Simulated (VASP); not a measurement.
Set up this calculation in VASP 6.6.1, as the native input.

- Task: relaxation of cell and atoms
- Functional: r2SCAN
- Potentials or basis: VASP PAW PBE potentials, release 64 (Al, N)
- Cutoff: 660 eV
- k mesh: 7 × 7 × 7
- Occupations: gaussian, width 0.01 eV
- Spin: no spin polarisation
- Dipole correction: no
- Further INCAR settings: ALGO = Normal; EDIFF = 1e-07; IBRION = 2; EDIFFG = -0.02; NSW = 60; ISIF = 3

Crystal: AlN.

```xyz
2
Lattice="0.0000 2.1840 2.1840 2.1840 0.0000 2.1840 2.1840 2.1840 0.0000" Properties=species:S:1:pos:R:3 pbc="T T T"
Al    0.0000    0.0000    0.0000
N     3.2760    3.2760    3.2760
```

The input as run:

POSCAR

```
AlN
1.0
    0.0000000000      2.1839940000      2.1839940000
    2.1839940000      0.0000000000      2.1839940000
    2.1839940000      2.1839940000      0.0000000000
Al N
1 1
Direct
    0.0000000000      0.0000000000      0.0000000000
    0.7500000000      0.7500000000      0.7500000000
```

INCAR.step1

```
PREC = Accurate
ENCUT = 660
ISMEAR = 0
SIGMA = 0.01
LREAL = False
LASPH = True
NELM = 120
GGA = PE
ALGO = Normal
EDIFF = 1E-5
LWAVE = True
LCHARG = False
GGA_COMPAT = False
IBRION = 2
ISIF = 3
EDIFFG = -0.005
NELMIN = 4
NSW = 100
```

INCAR.step2

```
PREC = Accurate
ENCUT = 660
EDIFF = 1E-7
ISMEAR = 0
SIGMA = 0.01
LREAL = False
LASPH = True
NELM = 120
ALGO = Normal
ISIF = 3
LWAVE = False
LCHARG = False
METAGGA = R2SCAN
LMIXTAU = True
IBRION = 2
NSW = 60
EDIFFG = -0.02
ISTART = 1
GGA_COMPAT = False
NELMIN = 4
```

KPOINTS

```
regular mesh
0
Gamma
  7 7 7
```

Potentials or basis: VASP PAW PBE potentials, release 64 (Al, N).

Run with:

```sh
$ cat potpaw_PBE.64/Al/POTCAR potpaw_PBE.64/N/POTCAR > POTCAR
$ cp INCAR.step1 INCAR
$ mpirun -np 1 vasp_std > vasp.out
$ cp INCAR.step2 INCAR
$ mpirun -np 1 vasp_std > vasp.out
```

Results of the run:

```json
{"Pressure after relaxing": "-0.1 GPa", "Band gap on the k mesh": "4.24 eV (least direct gap 4.89 eV)"}
```

Caveat: the relaxation stopped at its first step, so nothing moved; the PAW data sets were made with another functional, which shifts forces and pressure a little; an odd mesh through Γ misses points on the zone boundary, where band edges can lie.

It took 33 s on 1 thread of Intel Xeon 8259CL (shared host), peak memory 0.15 GiB.
